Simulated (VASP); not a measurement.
Set up this calculation in VASP 6.6.1, as the native input.

| Item | Value |
| --- | --- |
| Task | single point |
| Functional | PBE |
| Potentials or basis | VASP PAW PBE potentials, release 64 (Cd) |
| Cutoff | 400 eV |
| k mesh | 12 × 12 × 6 |
| Occupations | gaussian, width 0.1 eV |
| Spin | no spin polarisation |
| Dipole correction | no |
| Further INCAR settings | ALGO = Normal; EDIFF = 1e-06; NBANDS = 12 |

The structure of Cd lies in POSCAR:

```
Cd
1.0
    3.1401147899      0.0000000000      0.0000000000
   -1.5700573950      2.7194191789      0.0000000000
    0.0000000000      0.0000000000      5.7718479700
Cd
1
Direct
    0.0000000000      0.0000000000      0.5000000000
```

The input as run:

INCAR

```
SYSTEM = Cd
PREC = Accurate
ENCUT = 400
EDIFF = 1E-6
ISMEAR = 0
SIGMA = 0.1
LREAL = .False.
LASPH = .True.
NELM = 120
ALGO = Normal
ISIF = 2
LWAVE = .False.
LCHARG = .False.
GGA = PE
NBANDS = 12
GGA_COMPAT = .False.
```

KPOINTS

```
Automatic mesh
0
Gamma
  12 12 6
  0 0 0
```

Potentials or basis: VASP PAW PBE potentials, release 64 (Cd).

Command:

```console
$ cat potpaw_PBE.64/Cd/POTCAR > POTCAR
$ mpirun -np 1 vasp_std > vasp.out
```

Results of the run:

The pressure is -2.2 GPa. The band gap on the k mesh is zero (bands 6 and 7 overlap by 2.14 eV).

It took 14 s on 1 thread of Intel(R) Xeon(R) Platinum 8488C (Sapphire Rapids) (shared host), peak memory 0.15 GiB.
